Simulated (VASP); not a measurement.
# BiW (P6/mmm) in VASP: relaxation of cell and atoms with PBE

Aim: the relaxation of cell and atoms of BiW with PBE.

All numbers are computed with VASP 6.6.1; they aren't measurements. Logs are shortened: lines on timing, memory, paths and dates and some standing lists are left out, and cuts for length are marked.

**1. The cell of the first run**

The structure is hexagonal, space group P6/mmm (No. 191). Conventional cell: a = 3.798 Å, b = 3.798 Å, c = 4.208 Å, α = 90.00°, β = 90.00°, γ = 120.00°. Bi (site symmetry 6/mmm) has 2 W at 2.10 Å within 2.8 Å. W (site symmetry 6/mmm) has 2 Bi at 2.10 Å within 2.8 Å.

The cell was generated, and may not be a known phase.

**2. Relaxation of cell and atoms, PBE**

INCAR reads:

```
PREC     = Accurate       # precision mode
ENCUT    = 500            # plane-wave cutoff, eV
EDIFF    = 1E-7           # SCF threshold, eV
ISMEAR   = 0              # smearing method
SIGMA    = 0.1            # smearing width, eV
LREAL    = False          # projectors in reciprocal space
LASPH    = True           # aspherical terms in the spheres
NELM     = 120            # most SCF steps
ALGO     = Normal         # electronic algorithm
ISIF     = 3              # what is computed and relaxed
LWAVE    = False          # write WAVECAR
LCHARG   = False          # write CHGCAR
GGA      = PE             # functional
IBRION   = 2              # ionic algorithm
NSW      = 90             # ionic steps
EDIFFG   = -0.04          # ionic threshold
GGA_COMPAT= False        
NELMIN   = 4
```

KPOINTS reads:

```
regular mesh
0
Gamma
  6 6 4
```

POSCAR reads:

```
BiW
1.0
    3.7984274500      0.0000000000      0.0000000000
   -1.8992137300      3.2895346700      0.0000000000
    0.0000000000      0.0000000000      4.2084916800
Bi W
1 1
Direct
    0.0000000000      0.0000000000      0.0000000000
    0.0000000000      0.0000000000      0.5000000000
```

Potentials or basis: VASP PAW PBE potentials, release 64 (Bi_d, W_sv).

Run with:

```sh
> cat potpaw_PBE.64/Bi_d/POTCAR potpaw_PBE.64/W_sv/POTCAR > POTCAR
> mpirun -np 1 vasp_std > vasp.out
```

OUTCAR:

```text
PREC = Accurate
   ENCUT = 500
   EDIFF = 1E-7
   ISMEAR = 0
   LREAL = False
   LASPH = True
   NELM = 120
   ISIF = 3
   GGA = PE
   IBRION = 2
   NSW = 90
   EDIFFG = -0.04
   NELMIN = 4

 ion  position               nearest neighbor table
   1  0.000  0.000  0.000-   2 2.10   2 2.10
   2  0.000  0.000  0.500-   1 2.10   1 2.10

  LATTYP: Found a hexagonal cell.
 ALAT       =     3.7984274500
 C/A-ratio  =     1.1079563149

  Lattice vectors:

 A1 = (   3.7984274500,   0.0000000000,   0.0000000000)
 A2 = (  -1.8992137300,   3.2895346700,   0.0000000000)
 A3 = (   0.0000000000,   0.0000000000,   4.2084916800)

Analysis of symmetry for initial positions (statically):
=====================================================================
 Subroutine PRICEL returns:
 Original cell was already a primitive cell.

 Routine SETGRP: Setting up the symmetry group for a
 hexagonal supercell.

 Subroutine GETGRP returns: Found 24 space group operations
 (whereof 24 operations were pure point group operations)
 out of a pool of 24 trial point group operations.

The static configuration has the point symmetry D_6h.

Analysis of symmetry for dynamics (positions and initial velocities):
=====================================================================
 Subroutine PRICEL returns:
 Original cell was already a primitive cell.

 Routine SETGRP: Setting up the symmetry group for a
 hexagonal supercell.

 Subroutine GETGRP returns: Found 24 space group operations
 (whereof 24 operations were pure point group operations)
 out of a pool of 24 trial point group operations.

The dynamic configuration has the point symmetry D_6h.

 Subroutine INISYM returns: Found 24 space group operations
 (whereof 24 operations are pure point group operations),
 and found     1 'primitive' translations

----------------------------------------------------------------------------------------

                                     Primitive cell

  volume of cell :      52.5854

  direct lattice vectors                    reciprocal lattice vectors
     3.798427450  0.000000000  0.000000000     0.263266842  0.151997182  0.000000000
    -1.899213730  3.289534670  0.000000000     0.000000000  0.303994364  0.000000000
     0.000000000  0.000000000  4.208491680     0.000000000  0.000000000  0.237614822

  length of vectors
     3.798427450  3.798427456  4.208491680     0.303994365  0.303994364  0.237614822

  position of ions in fractional coordinates (direct lattice)
     0.000000000  0.000000000  0.000000000
     0.000000000  0.000000000  0.500000000

  ion indices of the primitive-cell ions
   primitive index   ion index
                 1           1
                 2           2

----------------------------------------------------------------------------------------

 KPOINTS: regular mesh

Automatic generation of k-mesh.
 Grid dimensions read from file:
 generate k-points for:    6    6    4

 Generating k-lattice:

  Cartesian coordinates                     Fractional coordinates (reciprocal lattice)
     0.043877807  0.025332864  0.000000000     0.166666667  0.000000000  0.000000000
     0.000000000  0.050665727  0.000000000     0.000000000  0.166666667  0.000000000
     0.000000000  0.000000000  0.059403705     0.000000000  0.000000000  0.250000000

  Length of vectors
     0.050665727  0.050665727  0.059403705

  Shift w.r.t. Gamma in fractional coordinates (k-lattice)
     0.000000000  0.000000000  0.000000000

 Subroutine IBZKPT returns following result:
 ===========================================

 Found     21 irreducible k-points:

 Following reciprocal coordinates:
            Coordinates               Weight
  0.000000  0.000000  0.000000      1.000000
  0.166667 -0.000000  0.000000      6.000000
  0.333333  0.000000  0.000000      6.000000
  0.500000 -0.000000  0.000000      3.000000
  0.166667  0.166667  0.000000      6.000000
  0.333333  0.166667  0.000000     12.000000
[... 13 lines left out ...]
  0.333333  0.166667  0.500000     12.000000
  0.333333  0.333333  0.500000      2.000000
   k-points           NKPTS =     21   k-points in BZ     NKDIM =     21   number of bands    NBANDS=     18
   number of dos      NEDOS =    301   number of ions     NIONS =      2
   total plane-waves  NPLWV =  25088
   dimension x,y,z NGX =    28 NGY =   28 NGZ =   32
   dimension x,y,z NGXF=    56 NGYF=   56 NGZF=   64
   ions per type =               1   1
   NGX,Y,Z   is equivalent  to a cutoff of  12.25, 12.25, 12.64 a.u.
   NGXF,Y,Z  is equivalent  to a cutoff of  24.51, 24.51, 25.28 a.u.
 SYSTEM =  unknown system
   PREC   = accura    normal or accurate (medium, high low for compatibility)
   ISTART =      0    job   : 0-new  1-cont  2-samecut
   ICHARG =      2    charge: 1-file 2-atom 10-const
   ISPIN  =      1    spin polarized calculation?
   LNONCOLLINEAR =      F non collinear calculations
   LSORBIT =      F    spin-orbit coupling
   LASPH  =      T    aspherical Exc in radial PAW
   ENCUT  =  500.0 eV  36.75 Ry    6.06 a.u.   6.93  6.93  7.67*2*pi/ulx,y,z
   NELM   =    120;   NELMIN=  4; NELMDL= -5     # of ELM steps
   EDIFF  = 0.1E-06   stopping-criterion for ELM
   LREAL  =      F    real-space projection
   EDIFFG = -.4E-01   stopping-criterion for IOM
   NSW    =     90    number of steps for IOM
   IBRION =      2    ionic relax: 0-MD 1-quasi-New 2-CG
   NFREE  =      1    steps in history (QN), initial steepest desc. (CG)
   ISIF   =      3    stress and relaxation
   ISYM   =      2    0-nonsym 1-usesym 2-fastsym
   POTIM  = 0.5000    time-step for ionic-motion
   TEBEG  =    0.0;   TEEND  =   0.0 temperature during run
   PSTRESS=    0.0 pullay stress
   NELECT =      29.0000    total number of electrons
   NUPDOWN=      -1.0000    fix difference up-down
   EMIN   =  10.00;   EMAX   =-10.00  energy-range for DOS
   EFERMI =   0.00;   METHOD = LEGACY
   ISMEAR =     0;   SIGMA  =   0.10  broadening in eV -4-tet -1-fermi 0-gaus
   EFERMI_NEDOS =   21; number of points for ismear=-14 and -15
   IALGO  =     38    algorithm
   IMIX   =      4    mixing-type and parameters
     AMIX     =   0.40;   BMIX     =  1.00
     AMIX_MAG =   1.60;   BMIX_MAG =  1.00
  volume/ion in A,a.u.               =      26.29       177.43
  Fermi-wavevector in a.u.,A,eV,Ry     =   1.342515  2.536986 24.522424  1.802347
  Thomas-Fermi vector in A             =   2.470663
   LORBIT       =      0    0 simple, 1 ext, 2 COOP (PROOUT), +10 PAW based schemes
   GGA     = PE    functional components
   LHFCALC =     F    Hartree Fock is set to
   AEXX    =    0.0000 exact exchange contribution
   IVDW    =     0    specifies the selected vdW correction
   LEPSILON=     F    determine dielectric tensor
   LRPA    =     F    only Hartree local field effects (RPA)
 conjugate gradient relaxation of ions
 non-spin polarized calculation
 Gauss-broadening in eV      SIGMA  =   0.10
  energy-cutoff  :      500.00
  volume of cell :       52.59
 maximum number of plane-waves:      1346
 NGX is ok and might be reduce to    28

--------------------------------------- Ionic step        1  -------------------------------------------

 number of electron      29.0000000 magnetization

 Free energy of the ion-electron system (eV)
  ---------------------------------------------------
  ext. energy  EPLUGINS =         0.00000000
  ---------------------------------------------------
  free energy    TOTEN  =        -4.19484485 eV

  energy without entropy =       -4.18383726  energy(sigma->0) =       -4.18934106

------------------------ aborting loop because EDIFF is reached ----------------------------------------

  FORCE on cell =-STRESS in cart. coord.  units (eV):
  Direction    XX          YY          ZZ          XY          YZ          ZX
  --------------------------------------------------------------------------------------
  -------------------------------------------------------------------------------------
  Total       -5.8110794     -5.8110795     85.6069645      0.0000000      0.0000000      0.0000000
  in kB     -177.0527264   -177.0527268   2608.2841587      0.0000003      0.0000000      0.0000000
  external PRESSURE =     751.3929018 kB  Pullay stress =       0.0000000 kB
[... 89 lines left out ...]
  FREE ENERGIE OF THE ION-ELECTRON SYSTEM (eV)
  ---------------------------------------------------
  free  energy   TOTEN  =       -11.1727006736 eV

  energy  without entropy=      -11.1458911614  energy(sigma->0) =      -11.15929592

 E-fermi :   4.5213     XC(G=0):  -9.5424

 val. band max:        4.5029080402   @ k =   0.5000  -0.0000   0.2500
 cond. band min:       4.5291898271   @ k =   0.3333   0.1667   0.0000
 fundamental gap:      0.0262817869
 Fermi energy:         4.5213467111

 k-point     1 :       0.0000    0.0000    0.0000
  band No.  band energies     occupation
      1     -70.1480      2.00000
      2     -34.3161      2.00000
      3     -34.1583      2.00000
      4     -34.1583      2.00000
      5     -18.3530      2.00000
      6     -18.3530      2.00000
[... 10 lines left out ...]
     17       8.1260      0.00000
     18       8.1260      0.00000
[... 403 lines left out ...]
      2     -34.3115      2.00000
      3     -34.1910      2.00000
      4     -34.1910      2.00000
      5     -18.3110      2.00000
      6     -18.3110      2.00000
[... 10 lines left out ...]
     17       5.0878      0.00000
     18       6.2716      0.00000

 E-fermi :   5.1277     XC(G=0):  -9.9182

 val. band max:        5.0912449761   @ k =   0.3333   0.3333   0.0000
 cond. band min:       5.1876703580   @ k =   0.3333   0.0000   0.0000
 fundamental gap:      0.0964253819
 Fermi energy:         5.1277035633

 k-point     1 :       0.0000    0.0000    0.0000
  band No.  band energies     occupation
      1     -69.1428      2.00000
      2     -33.2662      2.00000
      3     -33.2526      2.00000
      4     -33.2526      2.00000
      5     -17.5094      2.00000
      6     -17.5094      2.00000
[... 10 lines left out ...]
     17       6.7462      0.00000
     18       8.4646      0.00000
[... 403 lines left out ...]
      2     -33.2817      2.00000
      3     -33.2817      2.00000
      4     -33.2740      2.00000
      5     -17.4716      2.00000
      6     -17.4716      2.00000
[... 10 lines left out ...]
     17       6.6935      0.00000
     18       7.0056      0.00000

 E-fermi :  11.9440     XC(G=0): -12.5959

 val. band max:       11.8267775636   @ k =   0.0000   0.0000   0.0000
 cond. band min:      11.9546513063   @ k =   0.3333   0.1667   0.0000
 fundamental gap:      0.1278737427
 Fermi energy:        11.9439684505

 k-point     1 :       0.0000    0.0000    0.0000
  band No.  band energies     occupation
      1     -61.9567      2.00000
      2     -26.4642      2.00000
      3     -25.6703      2.00000
      4     -25.6703      2.00000
      5     -12.1166      2.00000
      6     -12.0356      2.00000
[... 10 lines left out ...]
     17      14.2759      0.00000
     18      21.5207      0.00000
[... 403 lines left out ...]
      2     -26.3515      2.00000
      3     -26.2126      2.00000
      4     -26.2126      2.00000
      5     -11.7326      2.00000
      6     -11.7326      2.00000
[... 10 lines left out ...]
     17      11.9756      0.65467
     18      17.3005      0.00000

[... ionic steps 4 to 14 ...]

--------------------------------------- Ionic step       15  -------------------------------------------

 number of electron      28.9999984 magnetization

------------------------ aborting loop because EDIFF is reached ----------------------------------------

  FORCE on cell =-STRESS in cart. coord.  units (eV):
  Direction    XX          YY          ZZ          XY          YZ          ZX
  --------------------------------------------------------------------------------------
  -------------------------------------------------------------------------------------
  Total       -1.5754067     -1.5754067     -0.6905426      0.0000000      0.0000000      0.0000000
  in kB      -52.2923107    -52.2923107    -22.9211090      0.0000000      0.0000000      0.0000000
  external PRESSURE =     -42.5019101 kB  Pullay stress =       0.0000000 kB
[... 57 lines left out ...]
  energy  without entropy=      -13.4756352822  energy(sigma->0) =      -13.48955299

--------------------------------------- Ionic step       17  -------------------------------------------

 number of electron      29.0000003 magnetization

 Free energy of the ion-electron system (eV)
  ---------------------------------------------------
  ext. energy  EPLUGINS =         0.00000000
  ---------------------------------------------------
  free energy    TOTEN  =       -13.50534817 eV

  energy without entropy =      -13.47686336  energy(sigma->0) =      -13.49110576

 E-fermi :   9.1404     XC(G=0): -11.6086

 val. band max:        9.1385207111   @ k =   0.3333   0.1667   0.0000
 cond. band min:       9.1757291830   @ k =   0.0000   0.0000   0.5000
 fundamental gap:      0.0372084719
 Fermi energy:         9.1404197395

 k-point     1 :       0.0000    0.0000    0.0000
  band No.  band energies     occupation
      1     -64.9776      2.00000
      2     -29.3045      2.00000
      3     -28.7881      2.00000
      4     -28.7881      2.00000
      5     -14.2170      2.00000
      6     -14.2170      2.00000
[... 10 lines left out ...]
     17      11.1457      0.00000
     18      17.4390      0.00000
[... 447 lines left out ...]
  FREE ENERGIE OF THE ION-ELECTRON SYSTEM (eV)
  ---------------------------------------------------
  free  energy   TOTEN  =       -13.5053481740 eV

  energy  without entropy=      -13.4768633556  energy(sigma->0) =      -13.49110576

 reached required accuracy - stopping structural energy minimisation
```

Wall time 4.7 min (1 thread of Intel Xeon 8481C, shared host); peak memory 0.19 GiB.

Results:

* Free energy: -13.5053 eV
* Relaxed volume: 23.23 Å³/atom
* Relaxed cell: a = 3.040 Å, b = 3.040 Å, c = 5.802 Å, α = 90.00°, β = 90.00°, γ = 120.00°
* Space group after relaxing (to 0.1 Å): P6/mmm (No. 191)
* Pressure after relaxing: 0.0 GPa
* Band gap on the k mesh: zero (an odd number of electrons rules out a gap without spin polarisation)

Final structure:
```yaml
crystal:
  lattice:
    - [3.04046, 0.00000, 0.00000]
    - [-1.52023, 2.63312, 0.00000]
    - [0.00000, 0.00000, 5.80230]
  atoms:
    - { symbol: Bi, position: [0.00000, 0.00000, 0.00000] }
    - { symbol: W, position: [0.00000, 0.00000, 0.50000] }
```

Caveat: the k points lie up to 0.40 Å⁻¹ apart in the final cell, too coarse for converged energies and pressures of a metal; a cell axis changed by over 15 % at a fixed basis, so the end point is rough; spin-orbit coupling is left out, which moves the levels of the heavy elements.

The gap in the log of VASP goes by the Fermi energy; the results here count the filled bands.